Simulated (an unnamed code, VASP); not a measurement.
HfIn4SiO6 in VASP and in the unnamed code

File POSCAR:

```
HfIn4SiO6
1.0
    2.7158500000     -4.7035700000      0.0083300000
    2.7158500000      4.7035700000      0.0083300000
   -1.8791500000      0.0000000000      7.4012700000
Hf In Si O
1 4 1 6
Direct
    0.7883500000      0.2116500000      0.0000000000
    0.6217500000      0.3782500000      0.5000000000
    0.4550200000      0.5449800000      0.0000000000
    0.2840700000      0.7159300000      0.5000000000
    0.9581400000      0.0418600000      0.5000000000
    0.1216800000      0.8783200000      0.0000000000
    0.0621900000      0.1141500000      0.8666600000
    0.8858500000      0.9378100000      0.1333400000
    0.7949000000      0.5378400000      0.8666300000
    0.4621600000      0.2051000000      0.1333700000
    0.1535200000      0.6287900000      0.1333300000
    0.3712100000      0.8464800000      0.8666700000
```

Contents of INCAR.step1:

```
SYSTEM = HfIn4SiO6
PREC     = Accurate       ! precision mode
ENCUT    = 520            ! plane-wave cutoff, eV
EDIFF    = 1E-5           ! SCF threshold, eV
ISMEAR   = -1             ! smearing method
SIGMA    = 0.05           ! smearing width, eV
LREAL    = .FALSE.        ! projectors in reciprocal space
LASPH    = .TRUE.         ! aspherical terms in the spheres
NELM     = 100            ! most SCF steps
ALGO     = Normal         ! electronic algorithm
ISIF     = 2              ! what is computed and relaxed
LWAVE    = .TRUE.         ! write WAVECAR
LCHARG   = .FALSE.        ! write CHGCAR
GGA      = PE             ! functional
NBANDS   = 63             ! bands
KPAR     = 4
```

INCAR.step2

```
SYSTEM = HfIn4SiO6
PREC     = Accurate       ! precision mode
ENCUT    = 520            ! plane-wave cutoff, eV
EDIFF    = 1E-6           ! SCF threshold, eV
ISMEAR   = -1             ! smearing method
SIGMA    = 0.05           ! smearing width, eV
LREAL    = .FALSE.        ! projectors in reciprocal space
LASPH    = .TRUE.         ! aspherical terms in the spheres
NELM     = 100            ! most SCF steps
ALGO     = Normal         ! electronic algorithm
ISIF     = 2              ! what is computed and relaxed
LWAVE    = .FALSE.        ! write WAVECAR
LCHARG   = .FALSE.        ! write CHGCAR
METAGGA  = R2SCAN         ! meta-GGA
LHFCALC  = .TRUE.         ! exact exchange
AEXX     = 0.1            ! exact-exchange fraction
LMIXTAU  = .TRUE.       
PRECFOCK = Fast         
ISTART   = 1            
NBANDS   = 63             ! bands
KPAR     = 4
```

The input KPOINTS:

```
Automatic mesh
0
G
  3 3 2
  0 0 0
```

File input.yaml:

```yaml
crystal:
  lattice:
    - [2.71585, -4.70357, 0.00833]
    - [2.71585, 4.70357, 0.00833]
    - [-1.87915, 0.0, 7.40127]
  atoms:
    - { symbol: Hf, position: [0.78835, 0.21165, 0.0] }
    - { symbol: In, position: [0.62175, 0.37825, 0.5] }
    - { symbol: In, position: [0.45502, 0.54498, 0.0] }
    - { symbol: In, position: [0.28407, 0.71593, 0.5] }
    - { symbol: In, position: [0.95814, 0.04186, 0.5] }
    - { symbol: Si, position: [0.12168, 0.87832, 0.0] }
    - { symbol: O, position: [0.06219, 0.11415, 0.86666] }
    - { symbol: O, position: [0.88585, 0.93781, 0.13334] }
    - { symbol: O, position: [0.7949, 0.53784, 0.86663] }
    - { symbol: O, position: [0.46216, 0.2051, 0.13337] }
    - { symbol: O, position: [0.15352, 0.62879, 0.13333] }
    - { symbol: O, position: [0.37121, 0.84648, 0.86667] }
hamiltonian:
  xc: r2scanh
  pseudopotentials: { kind: paw }
kpoints:
  mp_grid: { grid: [3, 3, 2] }
scf:
  occupations: { method: fermi_dirac, width: 0.05 }
output:
  forces: true
  stress: true
  eigenvalues: true
```

Alike in both runs: task single point; functional r2SCANh; k mesh 3 × 3 × 2; occupations fermi-dirac, width 0.05 eV; no spin polarisation.

|  | VASP | unnamed code |
| --- | --- | --- |
| version | VASP 6.6.1 | unnamed code |
| potentials or method | VASP PAW PBE potentials, release 64 (Hf_pv, In_d, Si, O) | unnamed-code PAW |
| plane-wave cutoff (eV) | 520 | 500 |
| valence electrons in the cell | 102 | 118 |

VASP gave:

* gap on the k mesh at the Fermi level (eV): none
* pressure (GPa): -5.7
* traceless stress, the component that is largest in VASP (GPa): 1.46
* rms of the force components (eV/Å): 0.266

Which values does the unnamed code return?

gap on the k mesh at the Fermi level (eV): none; pressure (GPa): -5.2; traceless stress, the component that is largest in VASP (GPa): 1.37; rms of the force components (eV/Å): 0.250.

VASP's potentials were made for PBE, not for r2SCANh. Atom by atom the forces differ by 0.071 eV/Å (rms over components). A gap of «none» marks a metal or a gap that the smearing closes. With one functional, cell and mesh, what is left measures potentials, basis and numerics. VASP's potentials hold 102 valence electrons a cell and the unnamed code's 118, so a difference there can come from the potentials and not from the codes.

The k mesh is coarse, so the values compare programs but aren't converged. Spin-orbit coupling is off throughout.

How long it took:

|  | VASP | unnamed code |
| --- | --- | --- |
| wall time | not given | 75 s |
| run on | 4 cores (one MPI rank each) | 8 threads |
| processor | Intel Xeon Platinum 8259CL (Skylake/Cascade Lake) | Arm Neoverse V1 |
| launch command | `mpirun -np 4 vasp_std > vasp.out` | `dft run input.yaml --threads 8 --pin off --max-ram 20480MiB --backend cpu --events-out ev --progress --plain --runs-dir out` |

Each time is that of a single run on a shared host, so it is rough. A time includes anything else that the run computed. The unnamed code was a development build.
